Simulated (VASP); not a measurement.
A run of VASP 6.6.1 is set up as follows.

The input INCAR:

```
SYSTEM = AlP
ALGO = Normal
DIPOL = 0.5 0.5 0.366
EDIFF = 1E-6
ENCUT = 400
GGA = PE
GGA_COMPAT = .False.
IDIPOL = 3
ISIF = 2
ISMEAR = -4
IVDW = 12
LASPH = .True.
LCHARG = .True.
LDIPOL = .True.
LELF = .True.
LREAL = .False.
LVACPOTAV = .True.
LVHAR = .True.
LWAVE = .False.
NBANDS = 16
NELM = 120
NELMDL = -8
PREC = Accurate
SIGMA = 0.05
```

KPOINTS

```
k-points
0
Gamma
  9 9 1
  0 0 0
```

The input POSCAR:

```
AlP
1.0
    3.9263056458      0.0000000000      0.0000000000
   -1.9631528229      3.4002804323      0.0000000000
    0.0000000000      0.0000000000     17.5175017991
Al P
2 2
Direct
    0.3333333333      0.6666666667      0.2573854966
    0.3333333333      1.1666666667      0.4748109573
    0.6666666667      0.3333333333      0.2568859448
    0.0000000000      1.5000000000      0.4743114055
```

Potentials or basis: VASP PAW PBE potentials, release 64 (Al, P).

Command:

```sh
$ cat potpaw_PBE.64/Al/POTCAR potpaw_PBE.64/P/POTCAR > POTCAR
$ mpirun -np 1 vasp_std > vasp.out
```

Estimate the largest force.

0.214 eV/Å.

Predict the band gap on the k mesh.

1.78 eV (least direct gap 1.84 eV).

Predict the dispersion energy per atom.

-0.178 eV.

Forces in eV/Å, atoms in the order of the input:
```
Al   0.014  0.008  0.121
Al  -0.015 -0.009 -0.121
P   -0.177 -0.102 -0.061
P    0.178  0.103  0.060
```

The PBE+D3(BJ) single point behind this (4 atoms in its input) took 83 s of wall time on one MPI rank of Intel Xeon (Emerald Rapids). The host was shared with other jobs.
